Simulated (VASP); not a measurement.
Set up this calculation in VASP 6.6.1, as the native input.

| Item | Value |
| --- | --- |
| Task | single point |
| Functional | PBE |
| Potentials or basis | VASP PAW PBE potentials, release 64 (La, Bi_d) |
| Cutoff | 400 eV |
| k mesh | 3 × 3 × 2 |
| Occupations | methfessel-paxton, width 0.15 eV |
| Spin | no spin polarisation |
| Dipole correction | no |
| Further INCAR settings | ALGO = Normal; EDIFF = 1e-06; NBANDS = 34 |

The structure of LaBi lies in POSCAR:

```
LaBi
1.0
   -3.2630830000     -0.0002900000      3.2656160000
    3.2617240000     -0.0002090000      3.2642570000
    0.0000820000      6.5248570000     -0.0004990000
La Bi
2 2
Direct
    0.9841516523      0.9394728555      0.0044625888
    0.0522748501      0.9386846324      0.5119620775
    0.4761691307      0.5043785591      0.4724931909
    0.4700456741      0.4267715852      0.0356879099
```

These files were run (other wordings do the same):

INCAR

```
PREC = Accurate
ENCUT = 400
EDIFF = 1E-6
ISMEAR = 1
SIGMA = 0.15
LREAL = False
LASPH = True
NELM = 200
ALGO = Normal
ISIF = 2
LWAVE = False
LCHARG = False
GGA = PE
NBANDS = 34
GGA_COMPAT = False
LMAXMIX = 6
```

KPOINTS

```
Automatic mesh
0
Gamma
  3 3 2
```

Potentials or basis: VASP PAW PBE potentials, release 64 (La, Bi_d).

Launch:

```console
$ cat potpaw_PBE.64/La/POTCAR potpaw_PBE.64/Bi_d/POTCAR > POTCAR
$ mpirun -np 1 vasp_std > vasp.out
```

It gave:

| Property | Result |
| --- | --- |
| Pressure | 6.8 GPa |
| Largest force | 3.381 eV/Å |
| Band gap on the k mesh | zero (bands 26 and 27 overlap by 0.46 eV) |

Caveat: the k points lie up to 0.48 Å⁻¹ apart; spin-orbit coupling is left out, which moves the levels of the heavy elements; forces of over 1 eV/Å act on the atoms, so gaps and moduli don't describe the material at rest.

It took 83 s on 1 thread of Intel Xeon 8481C, with other jobs on the host, peak memory 0.21 GiB.
